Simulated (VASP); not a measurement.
# Si4Ge2Ru (P-6m2) in VASP: notebook

Runs on Si4Ge2Ru. Level: PBE. Tasks: single point.

All numbers are computed with VASP 6.6.1; they aren't measurements. Logs are shortened: lines on timing, memory, paths and dates and some standing lists are left out, and cuts for length are marked.

## Step 1: The cell of the first run

The structure is hexagonal, space group P-6m2 (No. 187). Conventional cell: a = 4.193 Å, b = 4.193 Å, c = 9.933 Å, α = 90.00°, β = 90.00°, γ = 120.00°. Within 3.2 Å of Si (site symmetry -6m2) lie 3 Si at 2.42 Å. Within 3.2 Å of Si (site symmetry -6m2) lie 3 Ru at 2.42 Å and 3 Si at 2.42 Å. Within 3.2 Å of Si (site symmetry -6m2) lie 3 Si at 2.42 Å and 2 Ge at 2.44 Å. Within 3.2 Å of Si (site symmetry -6m2) lie 3 Si at 2.42 Å and 3 Ru at 2.42 Å. Within 3.2 Å of Ge (site symmetry 3m) lie 1 Si at 2.44 Å and 1 Ru at 2.52 Å. Within 3.2 Å of Ru (site symmetry -6m2) lie 6 Si at 2.42 Å and 2 Ge at 2.52 Å.

The cell was generated, and may not be a known phase.

## Step 2: Single point, PBE

Input file INCAR:

```
SYSTEM = Si4Ge2Ru
  ALGO = Normal
  EDIFF = 1E-6
  ENCUT = 500
  GGA = PE
  GGA_COMPAT = .FALSE.
  ISIF = 2
  ISMEAR = 0
  LASPH = .TRUE.
  LCHARG = .FALSE.
  LREAL = .FALSE.
  LWAVE = .FALSE.
  NBANDS = 38
  NELM = 120
  PREC = Accurate
  SIGMA = 0.2
```

Input file KPOINTS:

```
k-points
0
G
  4 4 3
  0 0 0
```

Input file POSCAR:

```
Si4Ge2Ru
1.0
    4.1933759900     -0.0000000027      0.0000000000
   -2.0966879927      3.6315701363      0.0000000000
    0.0000000000      0.0000000000      9.9330830196
Si Ge Ru
4 2 1
Direct
    0.0000000000      0.0000000000      0.5000000000
    0.6666666667      0.3333333333      0.0000000000
    0.3333333333      0.6666666667      0.5000000000
    0.0000000000      0.0000000000      0.0000000000
    0.3333333333      0.6666666667      0.7459311553
    0.3333333333      0.6666666667      0.2540688447
    0.3333333333      0.6666666667      0.0000000000
```

Potentials or basis: VASP PAW PBE potentials, release 64 (Si, Ge_d, Ru_pv).

Command:

```sh
$ cat potpaw_PBE.64/Si/POTCAR potpaw_PBE.64/Ge_d/POTCAR potpaw_PBE.64/Ru_pv/POTCAR > POTCAR
$ mpirun -np 1 vasp_std > vasp.out
```

OUTCAR:

```text
SYSTEM = Si4Ge2Ru
   EDIFF = 1E-6
   ENCUT = 500
   GGA = PE
   ISIF = 2
   ISMEAR = 0
   LASPH = .TRUE.
   LREAL = .FALSE.
   NELM = 120
   PREC = Accurate

 ion  position               nearest neighbor table
   1  0.000  0.000  0.500-   3 2.42   3 2.42   3 2.42
   2  0.667  0.333  0.000-   7 2.42   7 2.42   4 2.42   4 2.42   4 2.42   7 2.42
   3  0.333  0.667  0.500-   1 2.42   1 2.42   1 2.42   6 2.44   5 2.44
   4  0.000  0.000  0.000-   2 2.42   7 2.42   2 2.42   7 2.42   2 2.42   7 2.42
   5  0.333  0.667  0.746-   3 2.44   7 2.52
   6  0.333  0.667  0.254-   3 2.44   7 2.52
   7  0.333  0.667  0.000-   2 2.42   2 2.42   4 2.42   4 2.42   4 2.42   2 2.42   5 2.52   6 2.52

  LATTYP: Found a hexagonal cell.
 ALAT       =     4.1933759900
 C/A-ratio  =     2.3687556382

  Lattice vectors:

 A1 = (   4.1933759900,  -0.0000000027,   0.0000000000)
 A2 = (  -2.0966879927,   3.6315701363,   0.0000000000)
 A3 = (   0.0000000000,   0.0000000000,   9.9330830196)

Analysis of symmetry for initial positions (statically):
=====================================================================
 Subroutine PRICEL returns:
 Original cell was already a primitive cell.

 Routine SETGRP: Setting up the symmetry group for a
 hexagonal supercell.

 Subroutine GETGRP returns: Found 12 space group operations
 (whereof 12 operations were pure point group operations)
 out of a pool of 24 trial point group operations.

The static configuration has the point symmetry D_3h.

Analysis of symmetry for dynamics (positions and initial velocities):
=====================================================================
 Subroutine PRICEL returns:
 Original cell was already a primitive cell.

 Routine SETGRP: Setting up the symmetry group for a
 hexagonal supercell.

 Subroutine GETGRP returns: Found 12 space group operations
 (whereof 12 operations were pure point group operations)
 out of a pool of 24 trial point group operations.

The dynamic configuration has the point symmetry D_3h.

 Subroutine INISYM returns: Found 12 space group operations
 (whereof 12 operations are pure point group operations),
 and found     1 'primitive' translations

----------------------------------------------------------------------------------------

                                     Primitive cell

  volume of cell :     151.2663

  direct lattice vectors                    reciprocal lattice vectors
     4.193375990 -0.000000003  0.000000000     0.238471342  0.137681493  0.000000000
    -2.096687993  3.631570136  0.000000000     0.000000000  0.275362987  0.000000000
     0.000000000  0.000000000  9.933083020     0.000000000  0.000000000  0.100673678

  length of vectors
     4.193375990  4.193375990  9.933083020     0.275362987  0.275362987  0.100673678

  position of ions in fractional coordinates (direct lattice)
     0.000000000  0.000000000  0.500000000
     0.666666667  0.333333333  0.000000000
     0.333333333  0.666666667  0.500000000
     0.000000000  0.000000000  0.000000000
     0.333333333  0.666666667  0.745931155
     0.333333333  0.666666667  0.254068845
     0.333333333  0.666666667  0.000000000

  ion indices of the primitive-cell ions
   primitive index   ion index
                 1           1
                 2           2
                 3           3
                 4           4
                 5           5
                 6           6
                 7           7

----------------------------------------------------------------------------------------

 KPOINTS: k-points

Automatic generation of k-mesh.
 Grid dimensions read from file:
 generate k-points for:    4    4    3

 Generating k-lattice:

  Cartesian coordinates                     Fractional coordinates (reciprocal lattice)
     0.059617836  0.034420373  0.000000000     0.250000000  0.000000000  0.000000000
     0.000000000  0.068840747  0.000000000     0.000000000  0.250000000  0.000000000
     0.000000000  0.000000000  0.033557893     0.000000000  0.000000000  0.333333333

  Length of vectors
     0.068840747  0.068840747  0.033557893

  Shift w.r.t. Gamma in fractional coordinates (k-lattice)
     0.000000000  0.000000000  0.000000000

 Subroutine IBZKPT returns following result:
 ===========================================

 Found      8 irreducible k-points:

 Following reciprocal coordinates:
            Coordinates               Weight
  0.000000  0.000000  0.000000      1.000000
  0.250000  0.000000  0.000000      6.000000
  0.500000  0.000000  0.000000      3.000000
  0.250000  0.250000  0.000000      6.000000
  0.000000  0.000000  0.333333      2.000000
  0.250000  0.000000  0.333333     12.000000
  0.500000  0.000000  0.333333      6.000000
  0.250000  0.250000  0.333333     12.000000
   k-points           NKPTS =      8   k-points in BZ     NKDIM =      8   number of bands    NBANDS=     38
   number of dos      NEDOS =    301   number of ions     NIONS =      7
   total plane-waves  NPLWV =  73728
   dimension x,y,z NGX =    32 NGY =   32 NGZ =   72
   dimension x,y,z NGXF=    64 NGYF=   64 NGZF=  144
   ions per type =               4   2   1
   NGX,Y,Z   is equivalent  to a cutoff of  12.69, 12.69, 12.05 a.u.
   NGXF,Y,Z  is equivalent  to a cutoff of  25.37, 25.37, 24.10 a.u.
 SYSTEM =  Si4Ge2Ru
   PREC   = accura    normal or accurate (medium, high low for compatibility)
   ISTART =      0    job   : 0-new  1-cont  2-samecut
   ICHARG =      2    charge: 1-file 2-atom 10-const
   ISPIN  =      1    spin polarized calculation?
   LNONCOLLINEAR =      F non collinear calculations
   LSORBIT =      F    spin-orbit coupling
   LASPH  =      T    aspherical Exc in radial PAW
   ENCUT  =  500.0 eV  36.75 Ry    6.06 a.u.   7.65  7.65 18.11*2*pi/ulx,y,z
   NELM   =    120;   NELMIN=  2; NELMDL= -5     # of ELM steps
   EDIFF  = 0.1E-05   stopping-criterion for ELM
   LREAL  =      F    real-space projection
   EDIFFG = 0.1E-04   stopping-criterion for IOM
   NSW    =      0    number of steps for IOM
   IBRION =     -1    ionic relax: 0-MD 1-quasi-New 2-CG
   NFREE  =      0    steps in history (QN), initial steepest desc. (CG)
   ISIF   =      2    stress and relaxation
   ISYM   =      2    0-nonsym 1-usesym 2-fastsym
   POTIM  = 0.5000    time-step for ionic-motion
   TEBEG  =    0.0;   TEEND  =   0.0 temperature during run
   PSTRESS=    0.0 pullay stress
   NELECT =      58.0000    total number of electrons
   NUPDOWN=      -1.0000    fix difference up-down
   EMIN   =  10.00;   EMAX   =-10.00  energy-range for DOS
   EFERMI =   0.00;   METHOD = LEGACY
   ISMEAR =     0;   SIGMA  =   0.20  broadening in eV -4-tet -1-fermi 0-gaus
   EFERMI_NEDOS =   21; number of points for ismear=-14 and -15
   IALGO  =     38    algorithm
   IMIX   =      4    mixing-type and parameters
     AMIX     =   0.40;   BMIX     =  1.00
     AMIX_MAG =   1.60;   BMIX_MAG =  1.00
  volume/ion in A,a.u.               =      21.61       145.83
  Fermi-wavevector in a.u.,A,eV,Ry     =   1.189333  2.247513 19.245611  1.414512
  Thomas-Fermi vector in A             =   2.325442
   LORBIT       =      0    0 simple, 1 ext, 2 COOP (PROOUT), +10 PAW based schemes
   GGA     = PE    functional components
   LHFCALC =     F    Hartree Fock is set to
   AEXX    =    0.0000 exact exchange contribution
   IVDW    =     0    specifies the selected vdW correction
   LEPSILON=     F    determine dielectric tensor
   LRPA    =     F    only Hartree local field effects (RPA)
 non-spin polarized calculation
 Gauss-broadening in eV      SIGMA  =   0.20
  energy-cutoff  :      500.00
  volume of cell :      151.27
 maximum number of plane-waves:      3883
 NGX is ok and might be reduce to    32

 number of electron      57.9999978 magnetization

 Free energy of the ion-electron system (eV)
  ---------------------------------------------------
  ext. energy  EPLUGINS =         0.00000000
  ---------------------------------------------------
  free energy    TOTEN  =       -36.64980186 eV

  energy without entropy =      -36.50895264  energy(sigma->0) =      -36.57937725

 E-fermi :   5.7260     XC(G=0):  -9.7230

 val. band max:        5.6879422309   @ k =   0.2500   0.0000   0.0000
 cond. band min:       5.7540404512   @ k =   0.0000   0.0000   0.3333
 fundamental gap:      0.0660982203
 Fermi energy:         5.7260172139

 k-point     1 :       0.0000    0.0000    0.0000
  band No.  band energies     occupation
      1     -37.5404      2.00000
      2     -37.5404      2.00000
      3     -37.4089      2.00000
      4     -19.1809      2.00000
      5     -19.1809      2.00000
      6     -19.1809      2.00000
[... 30 lines left out ...]
     37       8.5721      0.00000
     38       9.2980      0.00000

 k-point     2 :       0.2500    0.0000    0.0000
  band No.  band energies     occupation
      1     -37.5450      2.00000
      2     -37.5414      2.00000
      3     -37.4086      2.00000
      4     -19.1809      2.00000
      5     -19.1809      2.00000
      6     -19.1796      2.00000
[... 30 lines left out ...]
     37       8.8394      0.00000
     38       9.6835      0.00000

 k-point     3 :       0.5000    0.0000    0.0000
  band No.  band energies     occupation
      1     -37.5497      2.00000
      2     -37.5424      2.00000
      3     -37.4083      2.00000
      4     -19.1809      2.00000
      5     -19.1809      2.00000
      6     -19.1783      2.00000
[... 30 lines left out ...]
     37      10.5854      0.00000
[... 125 lines left out ...]
 k-point     7 :       0.5000    0.0000    0.3333
  band No.  band energies     occupation
      1     -37.5497      2.00000
      2     -37.5424      2.00000
      3     -37.4083      2.00000
      4     -19.1809      2.00000
      5     -19.1809      2.00000
      6     -19.1783      2.00000
[... 30 lines left out ...]
     37       8.7015      0.00000
     38      11.0393      0.00000

 k-point     8 :       0.2500    0.2500    0.3333
  band No.  band energies     occupation
      1     -37.5479      2.00000
      2     -37.5442      2.00000
      3     -37.4083      2.00000
      4     -19.1802      2.00000
      5     -19.1802      2.00000
      6     -19.1789      2.00000
[... 30 lines left out ...]
     37       8.7654      0.00000
     38       9.1713      0.00000

------------------------ aborting loop because EDIFF is reached ----------------------------------------

  FORCE on cell =-STRESS in cart. coord.  units (eV):
  Direction    XX          YY          ZZ          XY          YZ          ZX
  --------------------------------------------------------------------------------------
  -------------------------------------------------------------------------------------
  Total        0.0335702      0.0335702      0.3054450     -0.0000000      0.0000000      0.0000000
  in kB        0.3555681      0.3555681      3.2352012     -0.0000000      0.0000000      0.0000000
  external PRESSURE =       1.3154458 kB  Pullay stress =       0.0000000 kB

 VOLUME and BASIS-vectors are now :
 -----------------------------------------------------------------------------
  energy-cutoff  :      500.00
  volume of cell :      151.27
      direct lattice vectors                 reciprocal lattice vectors
     4.193375990 -0.000000003  0.000000000     0.238471342  0.137681493  0.000000000
    -2.096687993  3.631570136  0.000000000     0.000000000  0.275362987  0.000000000
     0.000000000  0.000000000  9.933083020     0.000000000  0.000000000  0.100673678

 POSITION                                       TOTAL-FORCE (eV/Angst)
 -----------------------------------------------------------------------------------
      0.00000      0.00000      4.96654         0.000000      0.000000      0.000000
      2.09669      1.21052      0.00000        -0.000000     -0.000000      0.000000
      0.00000      2.42105      4.96654         0.000000      0.000000      0.000000
      0.00000      0.00000      0.00000         0.000000      0.000000      0.000000
      0.00000      2.42105      7.40940        -0.000000      0.000000      0.033857
      0.00000      2.42105      2.52369        -0.000000      0.000000     -0.033857
      0.00000      2.42105      0.00000         0.000000     -0.000000      0.000000
 -----------------------------------------------------------------------------------
    total drift:                               -0.000002      0.000001     -0.000000

  FREE ENERGIE OF THE ION-ELECTRON SYSTEM (eV)
  ---------------------------------------------------
  free  energy   TOTEN  =       -36.6498018583 eV

  energy  without entropy=      -36.5089526353  energy(sigma->0) =      -36.57937725
```

Run time: 71 s. Hardware: 1 thread of Intel Xeon 8481C, shared host; peak memory 0.27 GiB.

Results:

```yaml
Free_energy: -36.6498 eV
Pressure: 0.1 GPa
Largest_force: 0.034 eV/Å
Band_gap_on_the_k_mesh: zero (bands 29 and 30 overlap by 0.24 eV)
```

Forces on the atoms (eV/Å):
```
Si   0.000  0.000  0.000
Si   0.000  0.000  0.000
Si   0.000  0.000  0.000
Si   0.000  0.000  0.000
Ge   0.000  0.000  0.034
Ge   0.000  0.000 -0.034
Ru   0.000  0.000  0.000
```

Levels at points of the mesh, in eV from the Fermi level:
| k point | band 27 | band 28 | band 29 | band 30 | band 31 | band 32 |
| --- | --- | --- | --- | --- | --- | --- |
| (0.00, 0.00, 0.00) | -0.79 | -0.68 | 0.13 | 0.13 | 1.82 | 1.82 |
| (0.50, 0.00, 0.00) | -1.95 | -1.82 | -0.89 | 0.23 | 0.37 | 1.12 |

Caveat: the k points lie up to 0.43 Å⁻¹ apart.

## Step 3: Single point, PBE

This run uses another cell than the first one, of 17.48 Å³/atom.

Input file INCAR:

```
SYSTEM = Si4Ge2Ru
ALGO = Normal
EDIFF = 1E-6
ENCUT = 500
GGA = PE
GGA_COMPAT = .FALSE.
ISIF = 2
ISMEAR = 0
LASPH = .TRUE.
LCHARG = .FALSE.
LREAL = .FALSE.
LWAVE = .FALSE.
NBANDS = 38
NELM = 120
PREC = Accurate
SIGMA = 0.2
```

Input file KPOINTS:

```
k-points
0
G
  4 4 2
  0 0 0
```

Input file POSCAR:

```
Si4Ge2Ru
1.0
    4.4972424208      0.0000000000      0.0000000000
   -2.2486212104      3.8947261834      0.0000000000
    0.0000000000      0.0000000000      6.9869248340
Si Ge Ru
4 2 1
Direct
    0.0000000000      0.0000000000      0.6652483846
    0.0000000000      0.0000000000      0.3347516154
    0.0000000000      0.0000000000      0.0000000000
    0.6666666667      0.3333333333      0.5000000000
    0.3333333333      0.6666666667      0.5000000000
    0.3333333333      0.6666666667      0.0000000000
    0.6666666667      0.3333333333      0.0000000000
```

Potentials or basis: VASP PAW PBE potentials, release 64 (Si, Ge_d, Ru_pv).

Command:

```sh
$ cat potpaw_PBE.64/Si/POTCAR potpaw_PBE.64/Ge_d/POTCAR potpaw_PBE.64/Ru_pv/POTCAR > POTCAR
$ mpirun -np 1 vasp_std > vasp.out
```

Run time: 40 s. Hardware: 1 thread of Intel Xeon (Emerald Rapids), shared host; peak memory 0.26 GiB.

It converged, with:

- Free energy: -35.9903 eV
- Pressure: -0.1 GPa
- Largest force: 0.021 eV/Å
- Band gap on the k mesh: zero (bands 29 and 30 overlap by 0.65 eV)

Forces on the atoms (eV/Å):
```
Si   0.000  0.000 -0.021
Si   0.000  0.000  0.021
Si   0.000  0.000  0.000
Si   0.000  0.000  0.000
Ge   0.000  0.000  0.000
Ge   0.000  0.000  0.000
Ru   0.000  0.000  0.000
```

Stress tensor (GPa, compression positive):
```
-0.09  0.00  0.00
 0.00 -0.09  0.00
 0.00  0.00 -0.19
```

Levels at points of the mesh, in eV from the Fermi level:
| k point | band 27 | band 28 | band 29 | band 30 | band 31 | band 32 |
| --- | --- | --- | --- | --- | --- | --- |
| (0.00, 0.00, 0.00) | -1.34 | -1.29 | -1.29 | 0.48 | 1.15 | 1.15 |
| (0.50, 0.00, 0.00) | -1.05 | -0.58 | -0.08 | 1.10 | 1.77 | 2.25 |
| (0.00, 0.00, 0.50) | -0.90 | -0.90 | -0.31 | 0.45 | 0.45 | 1.68 |
| (0.50, 0.00, 0.50) | -1.24 | -0.28 | 0.69 | 0.75 | 1.45 | 2.86 |

Caveat: the k points lie up to 0.45 Å⁻¹ apart, too coarse for converged energies and pressures of a metal.

The gap in the log of VASP goes by the Fermi energy; the results here count the filled bands.